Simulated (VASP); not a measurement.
# MgZr2N2 (I4/mmm) in VASP: single point with PBE

Aim: the single point of MgZr2N2 with PBE.

Everything below comes from runs of VASP 6.6.1. Logs are shortened: lines on timing, memory, paths and dates and some standing lists are left out, and cuts for length are marked.

## 1. The cell of the first run

The structure is tetragonal, space group I4/mmm (No. 139). The conventional cell has a = 3.230 Å, b = 3.230 Å, c = 13.404 Å, α = 90.00°, β = 90.00°, γ = 90.00°. Within 2.9 Å of Mg (site symmetry 4/mmm) lie 2 N at 2.21 Å. Within 3.0 Å of Zr (site symmetry 4mm) lie 5 N at 2.25 to 2.28 Å. Within 2.9 Å of N (site symmetry 4mm) lie 1 Mg at 2.21 Å and 5 Zr at 2.25 to 2.28 Å.

The cell was generated, and may not be a known phase.

## 2. Single point, PBE

The input, INCAR:

```
ALGO = Normal
EDIFF = 1E-6
ENCUT = 600
GGA = PE
GGA_COMPAT = F
ISIF = 2
ISMEAR = 0
LASPH = T
LCHARG = F
LREAL = F
LWAVE = F
NBANDS = 26
NELM = 120
PREC = Accurate
SIGMA = 0.15
```

The input, KPOINTS:

```
k-points
0
Gamma
  5 5 5
```

The input, POSCAR:

```
MgZr2N2
1.0
   -1.6150357887      1.6150357887      6.7020467895
    1.6150357887     -1.6150357887      6.7020467895
    1.6150357887      1.6150357887     -6.7020467895
Mg Zr N
1 2 2
Direct
    0.0000000000      0.0000000000      0.0000000000
    0.6676892569      0.6676892569      0.0000000000
    0.3323107431      0.3323107431      0.0000000000
    0.8352652490      0.8352652490      0.0000000000
    0.1647347510      0.1647347510      0.0000000000
```

Potentials or basis: VASP PAW PBE potentials, release 64 (Mg, Zr_sv, N).

Command:

```console
cat potpaw_PBE.64/Mg/POTCAR potpaw_PBE.64/Zr_sv/POTCAR potpaw_PBE.64/N/POTCAR > POTCAR
mpirun -np 1 vasp_std > vasp.out
```

OUTCAR:

```text
EDIFF = 1E-6
   ENCUT = 600
   GGA = PE
   ISIF = 2
   ISMEAR = 0
   LASPH = T
   LREAL = F
   NELM = 120
   PREC = Accurate

 ion  position               nearest neighbor table
   1  0.000  0.000  0.000-   4 2.21   5 2.21   2 3.20   3 3.20   2 3.20   2 3.20   2 3.20   3 3.20
                             3 3.20   3 3.20
   2  0.668  0.668  0.000-   4 2.25   5 2.28   5 2.28   5 2.28   5 2.28   3 3.18   3 3.18   3 3.18
                             3 3.18   1 3.20   1 3.20   1 3.20   1 3.20
   3  0.332  0.332  0.000-   5 2.25   4 2.28   4 2.28   4 2.28   4 2.28   2 3.18   2 3.18   2 3.18
                             2 3.18   1 3.20   1 3.20   1 3.20   1 3.20
   4  0.835  0.835  0.000-   1 2.21   2 2.25   3 2.28   3 2.28   3 2.28   3 2.28
   5  0.165  0.165  0.000-   1 2.21   3 2.25   2 2.28   2 2.28   2 2.28   2 2.28

  LATTYP: Found a body centered tetragonal cell.
 ALAT       =     3.2300715774
 C/A-ratio  =     4.1497822131

  Lattice vectors:

 A1 = (  -1.6150357887,   1.6150357887,   6.7020467895)
 A2 = (   1.6150357887,  -1.6150357887,   6.7020467895)
 A3 = (   1.6150357887,   1.6150357887,  -6.7020467895)

Analysis of symmetry for initial positions (statically):
=====================================================================
 Subroutine PRICEL returns:
 Original cell was already a primitive cell.

 Routine SETGRP: Setting up the symmetry group for a
 body centered tetragonal supercell.

 Subroutine GETGRP returns: Found 16 space group operations
 (whereof 16 operations were pure point group operations)
 out of a pool of 16 trial point group operations.

The static configuration has the point symmetry D_4h.

Analysis of symmetry for dynamics (positions and initial velocities):
=====================================================================
 Subroutine PRICEL returns:
 Original cell was already a primitive cell.

 Routine SETGRP: Setting up the symmetry group for a
 body centered tetragonal supercell.

 Subroutine GETGRP returns: Found 16 space group operations
 (whereof 16 operations were pure point group operations)
 out of a pool of 16 trial point group operations.

The dynamic configuration has the point symmetry D_4h.

 Subroutine INISYM returns: Found 16 space group operations
 (whereof 16 operations are pure point group operations),
 and found     1 'primitive' translations

----------------------------------------------------------------------------------------

                                     Primitive cell

  volume of cell :      69.9249

  direct lattice vectors                    reciprocal lattice vectors
    -1.615035789  1.615035789  6.702046789     0.000000000  0.309590663  0.074604075
     1.615035789 -1.615035789  6.702046789     0.309590663  0.000000000  0.074604075
     1.615035789  1.615035789 -6.702046789     0.309590663  0.309590663  0.000000000

  length of vectors
     7.080544638  7.080544638  7.080544638     0.318452738  0.318452738  0.437827314

  position of ions in fractional coordinates (direct lattice)
     0.000000000  0.000000000  0.000000000
     0.667689257  0.667689257  0.000000000
     0.332310743  0.332310743  0.000000000
     0.835265249  0.835265249  0.000000000
     0.164734751  0.164734751  0.000000000

  ion indices of the primitive-cell ions
   primitive index   ion index
                 1           1
                 2           2
                 3           3
                 4           4
                 5           5

----------------------------------------------------------------------------------------

 KPOINTS: k-points

Automatic generation of k-mesh.
 Grid dimensions read from file:
 generate k-points for:    5    5    5

 Generating k-lattice:

  Cartesian coordinates                     Fractional coordinates (reciprocal lattice)
     0.000000000  0.061918133  0.014920815     0.200000000  0.000000000  0.000000000
     0.061918133  0.000000000  0.014920815     0.000000000  0.200000000  0.000000000
     0.061918133  0.061918133  0.000000000     0.000000000  0.000000000  0.200000000

  Length of vectors
     0.063690548  0.063690548  0.087565463

  Shift w.r.t. Gamma in fractional coordinates (k-lattice)
     0.000000000  0.000000000  0.000000000

 Subroutine IBZKPT returns following result:
 ===========================================

 Found     18 irreducible k-points:

 Following reciprocal coordinates:
            Coordinates               Weight
  0.000000  0.000000  0.000000      1.000000
  0.200000 -0.000000  0.000000      8.000000
  0.400000  0.000000  0.000000      8.000000
  0.200000  0.200000  0.000000      8.000000
  0.400000  0.200000  0.000000     16.000000
 -0.400000  0.200000  0.000000     16.000000
[... 10 lines left out ...]
 -0.400000  0.400000  0.400000      4.000000
 -0.400000 -0.400000  0.400000      2.000000
   k-points           NKPTS =     18   k-points in BZ     NKDIM =     18   number of bands    NBANDS=     26
   number of dos      NEDOS =    301   number of ions     NIONS =      5
   total plane-waves  NPLWV = 216000
   dimension x,y,z NGX =    60 NGY =   60 NGZ =   60
   dimension x,y,z NGXF=   120 NGYF=  120 NGZF=  120
   ions per type =               1   2   2
   NGX,Y,Z   is equivalent  to a cutoff of  14.09, 14.09, 14.09 a.u.
   NGXF,Y,Z  is equivalent  to a cutoff of  28.18, 28.18, 28.18 a.u.
 SYSTEM =  unknown system
   PREC   = accura    normal or accurate (medium, high low for compatibility)
   ISTART =      0    job   : 0-new  1-cont  2-samecut
   ICHARG =      2    charge: 1-file 2-atom 10-const
   ISPIN  =      1    spin polarized calculation?
   LNONCOLLINEAR =      F non collinear calculations
   LSORBIT =      F    spin-orbit coupling
   LASPH  =      T    aspherical Exc in radial PAW
   ENCUT  =  600.0 eV  44.10 Ry    6.64 a.u.  14.14 14.14 14.14*2*pi/ulx,y,z
   NELM   =    120;   NELMIN=  2; NELMDL= -5     # of ELM steps
   EDIFF  = 0.1E-05   stopping-criterion for ELM
   LREAL  =      F    real-space projection
[... 7 lines left out ...]
   TEBEG  =    0.0;   TEEND  =   0.0 temperature during run
   PSTRESS=    0.0 pullay stress
   NELECT =      36.0000    total number of electrons
   NUPDOWN=      -1.0000    fix difference up-down
   EMIN   =  10.00;   EMAX   =-10.00  energy-range for DOS
   EFERMI =   0.00;   METHOD = LEGACY
   ISMEAR =     0;   SIGMA  =   0.15  broadening in eV -4-tet -1-fermi 0-gaus
   EFERMI_NEDOS =   21; number of points for ismear=-14 and -15
   IALGO  =     38    algorithm
   IMIX   =      4    mixing-type and parameters
     AMIX     =   0.40;   BMIX     =  1.00
     AMIX_MAG =   1.60;   BMIX_MAG =  1.00
  volume/ion in A,a.u.               =      13.98        94.38
  Fermi-wavevector in a.u.,A,eV,Ry     =   1.312094  2.479499 23.423677  1.721592
  Thomas-Fermi vector in A             =   2.442510
   LORBIT       =      0    0 simple, 1 ext, 2 COOP (PROOUT), +10 PAW based schemes
   GGA     = PE    functional components
   LHFCALC =     F    Hartree Fock is set to
   AEXX    =    0.0000 exact exchange contribution
   IVDW    =     0    specifies the selected vdW correction
   LEPSILON=     F    determine dielectric tensor
   LRPA    =     F    only Hartree local field effects (RPA)
 non-spin polarized calculation
 Gauss-broadening in eV      SIGMA  =   0.15
  energy-cutoff  :      600.00
  volume of cell :       69.92
 maximum number of plane-waves:      2374
 NGX is ok and might be reduce to    60
   NGX = 29   NGY = 29   NGZ = 29

 number of electron      36.0000001 magnetization

 Free energy of the ion-electron system (eV)
  ---------------------------------------------------
  ext. energy  EPLUGINS =         0.00000000
  ---------------------------------------------------
  free energy    TOTEN  =       -41.68493156 eV

  energy without entropy =      -41.67026655  energy(sigma->0) =      -41.67759905

 E-fermi :   9.3074     XC(G=0): -11.3241

 val. band max:        9.1060777102   @ k =   0.4000   0.4000   0.0000
 cond. band min:       9.3099276401   @ k =   0.2000  -0.0000   0.0000
 fundamental gap:      0.2038499299
 Fermi energy:         9.3074014021

 k-point     1 :       0.0000    0.0000    0.0000
  band No.  band energies     occupation
      1     -40.3699      2.00000
      2     -40.2507      2.00000
      3     -18.7638      2.00000
      4     -18.2939      2.00000
      5     -18.2939      2.00000
      6     -18.2279      2.00000
[... 18 lines left out ...]
     25      12.4148      0.00000
     26      12.4152      0.00000

 k-point     2 :       0.2000   -0.0000    0.0000
  band No.  band energies     occupation
      1     -40.3415      2.00000
      2     -40.2448      2.00000
      3     -18.7672      2.00000
      4     -18.6068      2.00000
      5     -18.2566      2.00000
      6     -18.2434      2.00000
[... 18 lines left out ...]
     25      13.2753      0.00000
     26      13.4594      0.00000

 k-point     3 :       0.4000    0.0000    0.0000
  band No.  band energies     occupation
      1     -40.2838      2.00000
      2     -40.2466      2.00000
      3     -18.9551      2.00000
      4     -18.9467      2.00000
      5     -18.3231      2.00000
      6     -18.2104      2.00000
[... 18 lines left out ...]
     25      12.5294      0.00000
     26      14.4298      0.00000

 k-point     4 :       0.2000    0.2000    0.0000
  band No.  band energies     occupation
      1     -40.3155      2.00000
      2     -40.2370      2.00000
      3     -18.7518      2.00000
      4     -18.5702      2.00000
      5     -18.4860      2.00000
      6     -18.2726      2.00000
[... 18 lines left out ...]
     25      12.5243      0.00000
     26      13.4449      0.00000
[... 322 lines left out ...]
      1     -40.3698      2.00000
      2     -40.2508      2.00000
      3     -18.7607      2.00000
      4     -18.2940      2.00000
      5     -18.2940      2.00000
      6     -18.2315      2.00000
[... 18 lines left out ...]
     25      12.4817      0.00000
     26      12.5381      0.00000

 k-point    17 :      -0.4000    0.4000    0.4000
  band No.  band energies     occupation
      1     -40.3413      2.00000
      2     -40.2450      2.00000
      3     -18.7614      2.00000
      4     -18.6100      2.00000
      5     -18.2538      2.00000
      6     -18.2437      2.00000
[... 18 lines left out ...]
     25      13.2850      0.00000
     26      13.5322      0.00000

 k-point    18 :      -0.4000   -0.4000    0.4000
  band No.  band energies     occupation
      1     -40.3697      2.00000
      2     -40.2510      2.00000
      3     -18.7557      2.00000
      4     -18.2942      2.00000
      5     -18.2942      2.00000
      6     -18.2374      2.00000
[... 18 lines left out ...]
     25      12.2555      0.00000
     26      12.7317      0.00000

------------------------ aborting loop because EDIFF is reached ----------------------------------------

  FORCE on cell =-STRESS in cart. coord.  units (eV):
  Direction    XX          YY          ZZ          XY          YZ          ZX
  --------------------------------------------------------------------------------------
  -------------------------------------------------------------------------------------
  Total        0.0308230      0.0308230     -0.0697432      0.0000000     -0.0000000      0.0000000
  in kB        0.7062421      0.7062421     -1.5980146      0.0000000     -0.0000000      0.0000000
  external PRESSURE =      -0.0618435 kB  Pullay stress =       0.0000000 kB

 VOLUME and BASIS-vectors are now :
 -----------------------------------------------------------------------------
  energy-cutoff  :      600.00
  volume of cell :       69.92
      direct lattice vectors                 reciprocal lattice vectors
    -1.615035789  1.615035789  6.702046789     0.000000000  0.309590663  0.074604075
     1.615035789 -1.615035789  6.702046789     0.309590663  0.000000000  0.074604075
     1.615035789  1.615035789 -6.702046789     0.309590663  0.309590663  0.000000000

 POSITION                                       TOTAL-FORCE (eV/Angst)
 -----------------------------------------------------------------------------------
      0.00000      0.00000      0.00000        -0.000000     -0.000000      0.000000
      0.00000      0.00000      8.94977         0.000000      0.000000     -0.010293
      0.00000      0.00000      4.45432        -0.000000     -0.000000      0.010293
      0.00000      0.00000     11.19597         0.000000      0.000000      0.013672
      0.00000      0.00000      2.20812        -0.000000     -0.000000     -0.013672
 -----------------------------------------------------------------------------------
    total drift:                               -0.000000     -0.000000      0.000000

  FREE ENERGIE OF THE ION-ELECTRON SYSTEM (eV)
  ---------------------------------------------------
  free  energy   TOTEN  =       -41.6849315636 eV

  energy  without entropy=      -41.6702665450  energy(sigma->0) =      -41.67759905
```

It took 2.9 min on 1 thread of Intel Xeon 8481C, shared host; peak memory 0.48 GiB.

Results:

```
Free energy            : -41.6849 eV
Pressure               : 0.0 GPa
Largest force          : 0.014 eV/Å
Band gap on the k mesh : zero (bands 18 and 19 overlap by 2.24 eV)
```

Forces on the atoms (eV/Å):
```
Mg   0.000  0.000  0.000
Zr   0.000  0.000 -0.010
Zr   0.000  0.000  0.010
N    0.000  0.000  0.014
N    0.000  0.000 -0.014
```

Caveat: the k points lie up to 0.40 Å⁻¹ apart, too coarse for converged energies and pressures of a metal.

The gap in the log of VASP goes by the Fermi energy; the results here count the filled bands.